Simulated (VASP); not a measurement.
P3Pt2: single point with PBE+U

Crystal: P3Pt2.

```
Pt P
1.0
    -3.99765    0.00000    3.73601
     3.99765    0.00000    3.73601
     0.00000    6.06593    3.73601
Pt P
4 6
Direct
  0.71800 0.28200 0.00000
  0.28200 0.71800 0.00000
  0.75000 0.25000 0.50000
  0.25000 0.75000 0.50000
  0.13330 0.13330 0.14700
  0.28030 0.28030 0.85300
  0.86670 0.86670 0.85300
  0.71970 0.71970 0.14700
  0.85190 0.85190 0.29620
  0.14810 0.14810 0.70380
```

* Program: VASP 6.6.1
* Task: single point
* Functional: PBE
* Potentials or basis: VASP PAW PBE potentials, release 64 (Pt_sv_GW, P)
* Cutoff: 570 eV
* k mesh: 4 × 4 × 4
* Occupations: methfessel-paxton, width 0.2623 eV
* Spin: no spin polarisation
* Hubbard terms: Pt d U = 8.0 eV

| Quantity | Value |
| --- | --- |
| Pressure | 26.9 GPa |
| Largest force | 12.752 eV/Å |
| Band gap on the k mesh | zero (bands 51 and 52 overlap by 0.35 eV) |

Forces on the atoms (eV/Å):
```
Pt    0.051   0.000   0.000
Pt   -0.051   0.000   0.000
Pt    0.000   0.000   0.000
Pt    0.000   0.000   0.000
P     0.000   6.789  10.794
P     0.000  -6.789  10.794
P     0.000  -6.789 -10.794
P     0.000   6.789 -10.794
P     0.000  12.392   0.000
P     0.000 -12.392   0.000
```

Stress tensor (GPa, compression positive):
```
-10.72   0.00   0.00
  0.00  45.19   0.00
  0.00   0.00  46.33
```

Levels at points of the mesh, in eV from the Fermi level:
| k point | band 47 | band 48 | band 49 | band 50 | band 51 | band 52 | band 53 | band 54 | band 55 | band 56 |
| --- | --- | --- | --- | --- | --- | --- | --- | --- | --- | --- |
| (0.00, 0.00, 0.00) | -0.95 | -0.71 | -0.62 | -0.41 | -0.25 | -0.16 | -0.10 | -0.02 | 1.05 | 1.81 |
| (0.50, 0.00, 0.00) | -1.60 | -1.24 | -1.06 | -0.21 | -0.05 | 0.28 | 0.77 | 1.02 | 2.09 | 2.40 |
| (0.50, 0.50, 0.00) | -1.05 | -0.64 | -0.36 | -0.25 | 0.12 | 0.25 | 0.73 | 0.81 | 1.10 | 1.98 |
| (0.00, 0.00, 0.50) | -1.66 | -1.64 | -0.92 | -0.70 | -0.66 | 0.01 | 0.09 | 0.78 | 1.46 | 2.61 |
| (0.50, 0.50, 0.50) | -1.97 | -1.02 | -1.01 | -0.26 | 0.18 | 1.27 | 1.47 | 1.97 | 2.68 | 2.78 |

Eigenvalues of the final occupation matrices:
```
    site  spin  trace               eigenvalues
site 1 d     1   4.46  0.85 0.89 0.89 0.90 0.93
site 1 d     2   4.46  0.85 0.89 0.89 0.90 0.93
site 2 d     1   4.46  0.85 0.89 0.89 0.90 0.93
site 2 d     2   4.46  0.85 0.89 0.89 0.90 0.93
site 3 d     1   4.45  0.74 0.91 0.92 0.94 0.94
site 3 d     2   4.45  0.74 0.91 0.92 0.94 0.94
site 4 d     1   4.45  0.74 0.91 0.92 0.94 0.94
site 4 d     2   4.45  0.74 0.91 0.92 0.94 0.94
```

Run time: 9.4 min on 1 thread of AMD EPYC 7R43 64-Core Processor (Zen 3), with other jobs on the host, peak memory 0.4 GiB.

Caveat: the stress differs along the axes, from -11 to 46 GPa; spin-orbit coupling is left out, which moves the levels of the heavy elements; U without spin polarisation on a metal has little footing; the U is typed as a test and isn't derived for this compound; forces of over 1 eV/Å act on the atoms, so gaps and moduli don't describe the material at rest.
